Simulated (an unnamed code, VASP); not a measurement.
## Two plane-wave programs on Si3O

The input INCAR:

```
PREC = Accurate
ENCUT = 600
EDIFF = 1E-6
ISMEAR = 0
SIGMA = 0.1
LREAL = False
LASPH = True
NELM = 120
ALGO = Normal
ISIF = 2
LWAVE = False
LCHARG = False
GGA = PE
NBANDS = 28
GGA_COMPAT = False
```

KPOINTS

```
Automatic mesh
0
Gamma
  6 6 6
```

The input POSCAR:

```
Si3O
1.0
    2.0832007597      1.2027365194      3.8466776650
   -2.0832007597      1.2027365194      3.8466776650
    0.0000000000     -2.4054730388      3.8466776650
Si O
6 2
Direct
    0.0900000000      0.4100000000      0.7500000000
    0.7500000000      0.0900000000      0.4100000000
    0.4100000000      0.7500000000      0.0900000000
    0.9100000000      0.5900000000      0.2500000000
    0.2500000000      0.9100000000      0.5900000000
    0.5900000000      0.2500000000      0.9100000000
    0.5000000000      0.5000000000      0.5000000000
    0.0000000000      0.0000000000      0.0000000000
```

Input for the unnamed code:

```yaml
crystal:
  lattice:
    - [2.0832007597, 1.2027365194, 3.846677665]
    - [-2.0832007597, 1.2027365194, 3.846677665]
    - [0.0, -2.4054730388, 3.846677665]
  atoms:
    - { symbol: Si, position: [0.09, 0.41, 0.75] }
    - { symbol: Si, position: [0.75, 0.09, 0.41] }
    - { symbol: Si, position: [0.41, 0.75, 0.09] }
    - { symbol: Si, position: [0.91, 0.59, 0.25] }
    - { symbol: Si, position: [0.25, 0.91, 0.59] }
    - { symbol: Si, position: [0.59, 0.25, 0.91] }
    - { symbol: O, position: [0.5, 0.5, 0.5] }
    - { symbol: O, position: [0.0, 0.0, 0.0] }
basis:
  ecutwfc: 420
kpoints:
  mp_grid: { grid: [6, 6, 6] }
hamiltonian:
  xc: pbe
scf:
  occupations: { method: gaussian, width: 0.1 }
output:
  forces: true
  stress: true
  eigenvalues: true
```

Alike in both runs: task single point; functional PBE; k mesh 6 × 6 × 6; occupations gaussian, width 0.1 eV; no spin polarisation.

```csv
,VASP,unnamed code
version,VASP 6.6.1,unnamed code
potentials or method,"VASP PAW PBE potentials, release 64 (Si, O), cutoff 600 eV","scalar-relativistic, plane waves, PAW"
valence electrons in the cell,36,36
```

|  | VASP | unnamed code | unnamed code less VASP |
| --- | --- | --- | --- |
| gap on the k mesh at the Fermi level (eV) | none | none | - |
| rms of the force components (eV/Å) | 3.233 | 3.211 | -0.0225 |

Atom by atom the forces differ by 0.023 eV/Å (rms over components). A gap of «none» marks a metal or a gap that the smearing closes.

Run times:

|  | unnamed code | VASP |
| --- | --- | --- |
| wall time | 1.9 s | not given |
| run on | 2 threads | 1 core |
| processor | Arm Neoverse V1 | Intel Xeon 8259CL |
| launch command | `dft run input.yaml --threads 2 --pin off --max-ram 7168MiB --backend cpu --events-out ev --progress --plain --runs-dir out` | `mpirun -np 1 vasp_std > vasp.out` |

Each time is that of a single run on a shared host, so it is rough. A time includes anything else that the run computed. The unnamed code was a development build. These times show the scale of the cost.
